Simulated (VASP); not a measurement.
Here is a VASP 6.6.1 calculation.

File INCAR:

```
PREC = Accurate
ENCUT = 600
EDIFF = 1E-6
ISMEAR = -1
SIGMA = 0.05
LREAL = False
LASPH = True
NELM = 200
ALGO = Normal
ISIF = 2
LWAVE = False
LCHARG = True
LMAXMIX = 4
LDAU = True
LDAUTYPE = 2
LDAUL = 2 -1
LDAUU = 3 0
LDAUJ = 0 0
LDAUPRINT = 1
LELF = True
LVHAR = True
NBANDS = 16
GGA_COMPAT = False
```

Contents of KPOINTS:

```
Automatic mesh
0
Gamma
  9 9 9
```

POSCAR

```
TiO
1.0
    0.0000000000      2.4692916300      2.4692916300
    2.4692916300      0.0000000000      2.4692916300
    2.4692916300      2.4692916300      0.0000000000
Ti O
1 1
Direct
    0.0000000000      0.0000000000      0.0000000000
    0.2500000000      0.2500000000      0.2500000000
```

Potentials or basis: VASP PAW LDA potentials, release 64 (Ti_sv, O).

Launch:

```bash
$ cat potpaw_LDA.64/Ti_sv/POTCAR potpaw_LDA.64/O/POTCAR > POTCAR
$ mpirun -np 1 vasp_std > vasp.out
```

Task: Estimate the pressure.

Result: -26.1 GPa.

Task: Predict the band gap on the k mesh.

Result: Zero (bands 9 and 10 overlap by 0.25 eV).

Eigenvalues of the final occupation matrices:
| site | spin | trace | eigenvalues |
| --- | --- | --- | --- |
| site 1 d | 1 | 0.86 | 0.09 0.09 0.23 0.23 0.23 |
| site 1 d | 2 | 0.86 | 0.09 0.09 0.23 0.23 0.23 |

Caveat: the cell stands under tension; U without spin polarisation on a metal has little footing.

Run time: the LDA+U single point behind this (2 atoms in its input) took 19 s on one MPI rank of Intel Xeon 8481C. The host was shared, so the time is rough.
